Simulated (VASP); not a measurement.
A run of VASP 6.6.1:

The input INCAR:

```
SYSTEM = Si2W
PREC = Accurate ; ENCUT = 500
EDIFF = 1E-6 ; ISMEAR = 0
SIGMA = 0.05 ; LREAL = .False.
LASPH = .True. ; NELM = 120
ALGO = Normal ; ISIF = 2
LWAVE = .False. ; LCHARG = .False.
GGA = RP ; IVDW = 13
NBANDS = 18 ; GGA_COMPAT = .False.
```

The input KPOINTS:

```
Automatic mesh
0
Gamma
  10 10 10
  0 0 0
```

The input POSCAR:

```
Si2W
1.0
   -1.6133419832      1.6133419832      3.9319867966
    1.6133419832     -1.6133419832      3.9319867966
    1.6133419832      1.6133419832     -3.9319867966
Si W
2 1
Direct
    0.3345417296      0.3345417296      0.0000000000
    0.6654582704      0.6654582704      0.0000000000
    0.0000000000      0.0000000000      0.0000000000
```

Potentials or basis: VASP PAW PBE potentials, release 64 (Si, W_sv).

Launch:

```console
$ cat potpaw_PBE.64/Si/POTCAR potpaw_PBE.64/W_sv/POTCAR > POTCAR
$ mpirun -np 1 vasp_std > vasp.out
```

Hardware: 1 thread of Intel Xeon 8481C, on a shared host.

How long does it take, and how much memory?

Wall time 110 s on 1 thread of Intel Xeon 8481C, on a shared host, peak memory 0.24 GiB. Counts: scf iterations 12, k points 102.
